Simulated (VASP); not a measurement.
Write the native input for VASP 6.6.1 that does the following.

* Task: single point
* Functional: PBE
* Potentials or basis: VASP PAW PBE potentials, release 64 (Ti_sv, O)
* Cutoff: 520 eV
* k mesh: 8 × 8 × 8
* Occupations: gaussian, width 0.05 eV
* Spin: no spin polarisation
* Hubbard terms: Ti d U = 4.0 eV
* Dipole correction: no
* Further INCAR settings: ALGO = Normal; EDIFF = 1e-06; NBANDS = 33

The structure of TiO2 lies in POSCAR:

```
TiO2
1.0
   -1.9086496194      1.9086496194      4.8899050332
    1.9086496194     -1.9086496194      4.8899050332
    1.9086496194      1.9086496194     -4.8899050332
Ti O
2 4
Direct
    0.0000000000      0.0000000000      0.0000000000
    0.7500000000      0.2500000000      0.5000000000
    0.1898900642      0.1898900642      0.0000000000
    0.9398900642      0.4398900642      0.5000000000
    0.5601099358      0.0601099358      0.5000000000
    0.8101099358      0.8101099358      0.0000000000
```

This cell differs from its parent crystal: atoms shifted along a free coordinate, c/a of the conventional cell at fixed volume 2.5620.

These files were run (other wordings do the same):

INCAR

```
SYSTEM = TiO2
PREC = Accurate ; ENCUT = 520
EDIFF = 1E-6 ; ISMEAR = 0
SIGMA = 0.05 ; LREAL = .FALSE.
LASPH = .TRUE. ; NELM = 150
ALGO = Normal ; ISIF = 2
LWAVE = .FALSE. ; LCHARG = .FALSE.
LMAXMIX = 4 ; LDAU = .TRUE.
LDAUTYPE = 2 ; LDAUL = 2 -1
LDAUU = 4 0 ; LDAUJ = 0 0
LDAUPRINT = 1 ; GGA = PE
NBANDS = 33
```

KPOINTS

```
regular mesh
0
G
  8 8 8
  0 0 0
```

Potentials or basis: VASP PAW PBE potentials, release 64 (Ti_sv, O).

Launch:

```console
$ cat potpaw_PBE.64/Ti_sv/POTCAR potpaw_PBE.64/O/POTCAR > POTCAR
$ mpirun -np 1 vasp_std > vasp.out
```

It gave:

* Pressure: 16.8 GPa
* Largest force: 3.517 eV/Å
* Band gap on the k mesh: 2.77 eV (least direct gap 3.00 eV)

Caveat: the stress differs along the axes, from 6 to 39 GPa; forces of over 1 eV/Å act on the atoms, so gaps and moduli don't describe the material at rest.

Wall time 8.7 min on 1 thread of AMD EPYC 7R13 (shared host), peak memory 0.32 GiB.
